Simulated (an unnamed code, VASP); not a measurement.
## PdPt2S6 in VASP and in the unnamed code

```
Pd Pt S
1.0
     3.09172    1.78500    6.45154
    -3.09172    1.78500    6.45154
     0.00000   -3.57001    6.45154
Pd Pt S
1 2 6
Direct
  0.50000 0.50000 0.50000
  0.83332 0.83332 0.83332
  0.16668 0.16668 0.16668
  0.89735 0.56370 0.22994
  0.22994 0.89735 0.56370
  0.56370 0.22994 0.89735
  0.10265 0.43630 0.77006
  0.43630 0.77006 0.10265
  0.77006 0.10265 0.43630
```

Alike in both runs: functional PBE; k mesh 6 × 6 × 6; occupations gaussian, width 0.02 eV; no spin polarisation.

The unnamed code relaxed the structure, and its values are those at the end. VASP's run is a single point on that final structure, the one shown.

```csv
,VASP,unnamed code
version,VASP 6.6.1,unnamed code
potentials or method,"VASP PAW PBE potentials, release 64 (Pd, Pt, S), cutoff 520 eV","scalar-relativistic, plane waves, PAW"
valence electrons in the cell,66,90
```

The unnamed code gave:

| Property | Result |
| --- | --- |
| gap on the k mesh at the Fermi level (eV) | 1.24 |
| least direct gap on the mesh (eV) | 1.36 |
| pressure (GPa) | 0.0 |
| rms of the force components (eV/Å) | 0.003 |

Q: What did VASP give for the same quantities?

A: gap on the k mesh at the Fermi level (eV): 1.25; least direct gap on the mesh (eV): 1.36; pressure (GPa): -0.4; rms of the force components (eV/Å): 0.019.

With one functional, cell and mesh, what is left measures potentials, basis and numerics. VASP's potentials hold 66 valence electrons a cell and the unnamed code's 90, so a difference there can come from the potentials and not from the codes.

Neither program's run includes spin-orbit coupling.

How long it took:

- unnamed code: 66 s of wall time on 1 thread of an Intel Xeon Platinum 8259CL (Skylake/Cascade Lake), started by `dft run input.yaml --threads 1 --pin off --max-ram 2560MiB --backend cpu --events-out ev --progress --plain --runs-dir out`.

Each run was timed once on a host shared with other jobs, which can slow it. The unnamed code's time covers its whole relaxation, of 2 steps. The unnamed code was a development build.
